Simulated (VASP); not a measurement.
# CsPbCl3 in VASP: a series of runs

CsPbCl3 is run at these levels: r2SCAN; tasks: single point, relaxation of volume and atoms at fixed shape.

Everything below comes from runs of VASP 6.6.1. Logs are shortened: lines on timing, memory, paths and dates and some standing lists are left out, and cuts for length are marked.

### Step 1. The cell of the first run

It takes space group Pm-3m (No. 221, cubic). Conventional cell: a = 5.654 Å, b = 5.654 Å, c = 5.654 Å, α = 90.00°, β = 90.00°, γ = 90.00°. Cs (site symmetry m-3m) has 12 Cl at 4.00 Å and 8 Pb at 4.90 Å within 5.2 Å. Within 3.7 Å of Pb (site symmetry m-3m) lie 6 Cl at 2.83 Å. Within 3.7 Å of Cl (site symmetry 4/mmm) lie 2 Pb at 2.83 Å.

### Step 2. Single point, r2SCAN

POSCAR reads:

```
CsPbCl3
1.0
    5.6542379572      0.0000000000      0.0000000000
    0.0000000000      5.6542379572      0.0000000000
    0.0000000000      0.0000000000      5.6542379572
Cs Pb Cl
1 1 3
Direct
    0.0000000000      0.0000000000      0.0000000000
    0.5000000000      0.5000000000      0.5000000000
    0.5000000000      0.5000000000      0.0000000000
    0.0000000000      0.5000000000      0.5000000000
    0.5000000000      0.0000000000      0.5000000000
```

INCAR.step1 reads:

```
SYSTEM = CsPbCl3
PREC = Accurate
ENCUT = 550
ISMEAR = 0
SIGMA = 0.01
LREAL = .FALSE.
LASPH = .TRUE.
NELM = 120
NBANDS = 30
GGA = PE
ALGO = Normal
EDIFF = 1E-5
LWAVE = .TRUE.
LCHARG = .FALSE.
GGA_COMPAT = .FALSE.
```

INCAR.step2 reads:

```
SYSTEM = CsPbCl3
PREC = Accurate
ENCUT = 550
EDIFF = 1E-6
ISMEAR = 0
SIGMA = 0.01
LREAL = .FALSE.
LASPH = .TRUE.
NELM = 120
ALGO = Normal
ISIF = 2
LWAVE = .FALSE.
LCHARG = .FALSE.
METAGGA = R2SCAN
LMIXTAU = .TRUE.
NBANDS = 30
ISTART = 1
GGA_COMPAT = .FALSE.
```

KPOINTS reads:

```
regular mesh
0
G
  3 3 3
  0 0 0
```

Potentials or basis: VASP PAW PBE potentials, release 64 (Cs_sv, Pb_d, Cl).

Run with:

```bash
> cat potpaw_PBE.64/Cs_sv/POTCAR potpaw_PBE.64/Pb_d/POTCAR potpaw_PBE.64/Cl/POTCAR > POTCAR
> cp INCAR.step1 INCAR
> mpirun -np 1 vasp_std > vasp.out
> cp INCAR.step2 INCAR
> mpirun -np 1 vasp_std > vasp.out
```

OUTCAR:

```text
SYSTEM = CsPbCl3
   PREC = Accurate
   ENCUT = 550
   EDIFF = 1E-6
   ISMEAR = 0
   LREAL = .FALSE.
   LASPH = .TRUE.
   NELM = 120
   ISIF = 2
   METAGGA = R2SCAN
   ISTART = 1

 ion  position               nearest neighbor table
   1  0.000  0.000  0.000-
   2  0.500  0.500  0.500-   3 2.83   4 2.83   5 2.83   3 2.83   5 2.83   4 2.83
   3  0.500  0.500  0.000-   2 2.83   2 2.83
   4  0.000  0.500  0.500-   2 2.83   2 2.83
   5  0.500  0.000  0.500-   2 2.83   2 2.83

  LATTYP: Found a simple cubic cell.
 ALAT       =     5.6542379572

  Lattice vectors:

 A1 = (   5.6542379572,   0.0000000000,   0.0000000000)
 A2 = (   0.0000000000,   5.6542379572,   0.0000000000)
 A3 = (   0.0000000000,   0.0000000000,   5.6542379572)

Analysis of symmetry for initial positions (statically):
=====================================================================
 Subroutine PRICEL returns:
 Original cell was already a primitive cell.

 Routine SETGRP: Setting up the symmetry group for a
 simple cubic supercell.

 Subroutine GETGRP returns: Found 48 space group operations
 (whereof 48 operations were pure point group operations)
 out of a pool of 48 trial point group operations.

The static configuration has the point symmetry O_h .

Analysis of symmetry for dynamics (positions and initial velocities):
=====================================================================
 Subroutine PRICEL returns:
 Original cell was already a primitive cell.

 Routine SETGRP: Setting up the symmetry group for a
 simple cubic supercell.

 Subroutine GETGRP returns: Found 48 space group operations
 (whereof 48 operations were pure point group operations)
 out of a pool of 48 trial point group operations.

The dynamic configuration has the point symmetry O_h .

 Subroutine INISYM returns: Found 48 space group operations
 (whereof 48 operations are pure point group operations),
 and found     1 'primitive' translations

----------------------------------------------------------------------------------------

                                     Primitive cell

  volume of cell :     180.7683

  direct lattice vectors                    reciprocal lattice vectors
     5.654237957  0.000000000  0.000000000     0.176858492  0.000000000  0.000000000
     0.000000000  5.654237957  0.000000000     0.000000000  0.176858492  0.000000000
     0.000000000  0.000000000  5.654237957     0.000000000  0.000000000  0.176858492

  length of vectors
     5.654237957  5.654237957  5.654237957     0.176858492  0.176858492  0.176858492

  position of ions in fractional coordinates (direct lattice)
     0.000000000  0.000000000  0.000000000
     0.500000000  0.500000000  0.500000000
     0.500000000  0.500000000  0.000000000
     0.000000000  0.500000000  0.500000000
     0.500000000  0.000000000  0.500000000

  ion indices of the primitive-cell ions
   primitive index   ion index
                 1           1
                 2           2
                 3           3
                 4           4
                 5           5

----------------------------------------------------------------------------------------

 KPOINTS: regular mesh

Automatic generation of k-mesh.
 Grid dimensions read from file:
 generate k-points for:    3    3    3

 Generating k-lattice:

  Cartesian coordinates                     Fractional coordinates (reciprocal lattice)
     0.058952831  0.000000000  0.000000000     0.333333333  0.000000000  0.000000000
     0.000000000  0.058952831  0.000000000     0.000000000  0.333333333  0.000000000
     0.000000000  0.000000000  0.058952831     0.000000000  0.000000000  0.333333333

  Length of vectors
     0.058952831  0.058952831  0.058952831

  Shift w.r.t. Gamma in fractional coordinates (k-lattice)
     0.000000000  0.000000000  0.000000000

 Subroutine IBZKPT returns following result:
 ===========================================

 Found      4 irreducible k-points:

 Following reciprocal coordinates:
            Coordinates               Weight
  0.000000  0.000000  0.000000      1.000000
  0.333333  0.000000  0.000000      6.000000
  0.333333  0.333333  0.000000     12.000000
  0.333333  0.333333  0.333333      8.000000
   k-points           NKPTS =      4   k-points in BZ     NKDIM =      4   number of bands    NBANDS=     30
   number of dos      NEDOS =    301   number of ions     NIONS =      5
   total plane-waves  NPLWV = 110592
   dimension x,y,z NGX =    48 NGY =   48 NGZ =   48
   dimension x,y,z NGXF=    96 NGYF=   96 NGZF=   96
   ions per type =               1   1   3
   NGX,Y,Z   is equivalent  to a cutoff of  14.11, 14.11, 14.11 a.u.
   NGXF,Y,Z  is equivalent  to a cutoff of  28.23, 28.23, 28.23 a.u.
 SYSTEM =  CsPbCl3
   PREC   = accura    normal or accurate (medium, high low for compatibility)
   ISTART =      1    job   : 0-new  1-cont  2-samecut
   ICHARG =      0    charge: 1-file 2-atom 10-const
   ISPIN  =      1    spin polarized calculation?
   LNONCOLLINEAR =      F non collinear calculations
   LSORBIT =      F    spin-orbit coupling
   LASPH  =      T    aspherical Exc in radial PAW
   ENCUT  =  550.0 eV  40.42 Ry    6.36 a.u.  10.81 10.81 10.81*2*pi/ulx,y,z
   NELM   =    120;   NELMIN=  2; NELMDL=  0     # of ELM steps
   EDIFF  = 0.1E-05   stopping-criterion for ELM
   LREAL  =      F    real-space projection
   EDIFFG = 0.1E-04   stopping-criterion for IOM
   NSW    =      0    number of steps for IOM
   IBRION =     -1    ionic relax: 0-MD 1-quasi-New 2-CG
   NFREE  =      0    steps in history (QN), initial steepest desc. (CG)
   ISIF   =      2    stress and relaxation
   ISYM   =      2    0-nonsym 1-usesym 2-fastsym
   POTIM  = 0.5000    time-step for ionic-motion
   TEBEG  =    0.0;   TEEND  =   0.0 temperature during run
   PSTRESS=    0.0 pullay stress
   NELECT =      44.0000    total number of electrons
   NUPDOWN=      -1.0000    fix difference up-down
   EMIN   =  10.00;   EMAX   =-10.00  energy-range for DOS
   EFERMI =   0.00;   METHOD = LEGACY
   ISMEAR =     0;   SIGMA  =   0.01  broadening in eV -4-tet -1-fermi 0-gaus
   EFERMI_NEDOS =   21; number of points for ismear=-14 and -15
   IALGO  =     38    algorithm
   IMIX   =      4    mixing-type and parameters
     AMIX     =   0.40;   BMIX     =  1.00
     AMIX_MAG =   1.60;   BMIX_MAG =  1.00
  volume/ion in A,a.u.               =      36.15       243.98
  Fermi-wavevector in a.u.,A,eV,Ry     =   1.022159  1.931600 14.215480  1.044808
  Thomas-Fermi vector in A             =   2.155823
   LORBIT       =      0    0 simple, 1 ext, 2 COOP (PROOUT), +10 PAW based schemes
   METAGGA = R2SCAN    functional components
   LHFCALC =     F    Hartree Fock is set to
   AEXX    =    0.0000 exact exchange contribution
   IVDW    =     0    specifies the selected vdW correction
   LEPSILON=     F    determine dielectric tensor
   LRPA    =     F    only Hartree local field effects (RPA)
 non-spin polarized calculation
 Gauss-broadening in eV      SIGMA  =   0.01
  energy-cutoff  :      550.00
  volume of cell :      180.77
 maximum number of plane-waves:      5315
 NGX is ok and might be reduce to    48

 number of electron      43.9999996 magnetization

 Free energy of the ion-electron system (eV)
  ---------------------------------------------------
  ext. energy  EPLUGINS =         0.00000000
  ---------------------------------------------------
  free energy    TOTEN  =      -108.26584869 eV

  energy without entropy =     -108.26584869  energy(sigma->0) =     -108.26584869

 E-fermi :   0.1537     XC(G=0):  -8.1354

 val. band max:        0.0316180631   @ k =   0.3333   0.3333   0.3333
 cond. band min:       4.6926065754   @ k =   0.3333   0.3333   0.3333
 fundamental gap:      4.6609885124
 Fermi energy:         0.1536814921

 k-point     1 :       0.0000    0.0000    0.0000
  band No.  band energies     occupation
      1     -20.6300      2.00000
      2     -16.0143      2.00000
      3     -16.0143      2.00000
      4     -15.7657      2.00000
      5     -15.7657      2.00000
      6     -15.7657      2.00000
[... 22 lines left out ...]
     29       7.8750      0.00000
     30       7.8750      0.00000

 k-point     2 :       0.3333    0.0000    0.0000
  band No.  band energies     occupation
      1     -20.6284      2.00000
      2     -16.0142      2.00000
      3     -15.9327      2.00000
      4     -15.7668      2.00000
      5     -15.7668      2.00000
      6     -15.7657      2.00000
[... 22 lines left out ...]
     29       7.4094      0.00000
     30       8.3469      0.00000

 k-point     3 :       0.3333    0.3333    0.0000
  band No.  band energies     occupation
      1     -20.6271      2.00000
      2     -15.9761      2.00000
      3     -15.8809      2.00000
      4     -15.7678      2.00000
      5     -15.7668      2.00000
      6     -15.7668      2.00000
[... 22 lines left out ...]
     29       7.8351      0.00000
     30       8.1028      0.00000

 k-point     4 :       0.3333    0.3333    0.3333
  band No.  band energies     occupation
      1     -20.6259      2.00000
      2     -15.8808      2.00000
      3     -15.8808      2.00000
      4     -15.7678      2.00000
      5     -15.7678      2.00000
      6     -15.7678      2.00000
[... 22 lines left out ...]
     29       7.9781      0.00000
     30       8.1932      0.00000

------------------------ aborting loop because EDIFF is reached ----------------------------------------

  FORCE on cell =-STRESS in cart. coord.  units (eV):
  Direction    XX          YY          ZZ          XY          YZ          ZX
  --------------------------------------------------------------------------------------
  -------------------------------------------------------------------------------------
  Total        0.0004148      0.0004148      0.0004148     -0.0000000      0.0000000     -0.0000000
  in kB        0.0036766      0.0036766      0.0036766     -0.0000000      0.0000000     -0.0000000
  external PRESSURE =       0.0036766 kB  Pullay stress =       0.0000000 kB

 VOLUME and BASIS-vectors are now :
 -----------------------------------------------------------------------------
  energy-cutoff  :      550.00
  volume of cell :      180.77
      direct lattice vectors                 reciprocal lattice vectors
     5.654237957  0.000000000  0.000000000     0.176858492  0.000000000  0.000000000
     0.000000000  5.654237957  0.000000000     0.000000000  0.176858492  0.000000000
     0.000000000  0.000000000  5.654237957     0.000000000  0.000000000  0.176858492

 POSITION                                       TOTAL-FORCE (eV/Angst)
 -----------------------------------------------------------------------------------
      0.00000      0.00000      0.00000         0.000000      0.000000      0.000000
      2.82712      2.82712      2.82712         0.000000      0.000000      0.000000
      2.82712      2.82712      0.00000         0.000000      0.000000      0.000000
      0.00000      2.82712      2.82712         0.000000      0.000000      0.000000
      2.82712      0.00000      2.82712         0.000000      0.000000      0.000000
 -----------------------------------------------------------------------------------
    total drift:                                0.000000     -0.000000     -0.000000

  FREE ENERGIE OF THE ION-ELECTRON SYSTEM (eV)
  ---------------------------------------------------
  free  energy   TOTEN  =      -108.2658486931 eV

  energy  without entropy=     -108.2658486931  energy(sigma->0) =     -108.26584869
```

Wall time 66 s (1 thread of Intel Xeon Platinum 8488C (Sapphire Rapids), shared host); peak memory 0.37 GiB.

Results:

```
Free energy            : -108.2658 eV
Pressure               : 0.0 GPa
Band gap on the k mesh : 4.66 eV
```

Caveat: the PAW data sets were made with another functional, which shifts forces and pressure a little; spin-orbit coupling is left out, which moves the levels of the heavy elements; an odd mesh through Γ misses points on the zone boundary, where band edges can lie.

[end of part 1 of 2]
